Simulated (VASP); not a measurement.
A run of VASP 6.6.1 is set up as follows.

Contents of INCAR:

```
PREC = Accurate
ENCUT = 400
EDIFF = 1E-6
ISMEAR = 0
SIGMA = 0.04
LREAL = False
LASPH = True
NELM = 120
ALGO = Normal
ISIF = 2
LWAVE = False
LCHARG = False
LDIPOL = True
IDIPOL = 3
DIPOL = 0.5 0.5 0.505
GGA = PS
NBANDS = 34
GGA_COMPAT = False
NELMDL = -8
```

The input KPOINTS:

```
Automatic mesh
0
Gamma
  12 12 1
```

File POSCAR:

```
TiWSe2S2
1.0
    3.3115607902      0.0000000000      0.0000000000
   -1.6557803951      2.8678957705      0.0000000000
    0.0000000000      0.0000000000     24.8200000000
Se W S Ti
2 1 2 1
Direct
    0.6666666667      0.3333333333      0.3118886649
    0.6666666667      0.3333333333      0.4455591043
    0.3333333333      0.6666666667      0.3786777720
    0.3333333333      0.6666666667      0.5732418244
    0.0000000000      0.0000000000      0.6894162848
    0.6666666667      0.3333333333      0.6314339161
```

Potentials or basis: VASP PAW PBE potentials, release 64 (Se, W_sv, S, Ti_sv).

Launch:

```sh
$ cat potpaw_PBE.64/Se/POTCAR potpaw_PBE.64/W_sv/POTCAR potpaw_PBE.64/S/POTCAR potpaw_PBE.64/Ti_sv/POTCAR > POTCAR
$ mpirun -np 1 vasp_std > vasp.out
```

(1) Estimate the band gap on the k mesh.

(2) What does it give for the largest force?

## Answers

(1) zero (bands 25 and 26 overlap by 0.32 eV).

(2) 0.061 eV/Å.

Caveat: the PAW data sets were made with another functional, which shifts forces and pressure a little; spin-orbit coupling is left out, which moves the levels of the heavy elements.

Time and hardware: the PBEsol single point behind this (6 atoms in its input) took 5.6 min of wall time on one MPI rank of Intel Xeon 8481C. The host was shared with other jobs.
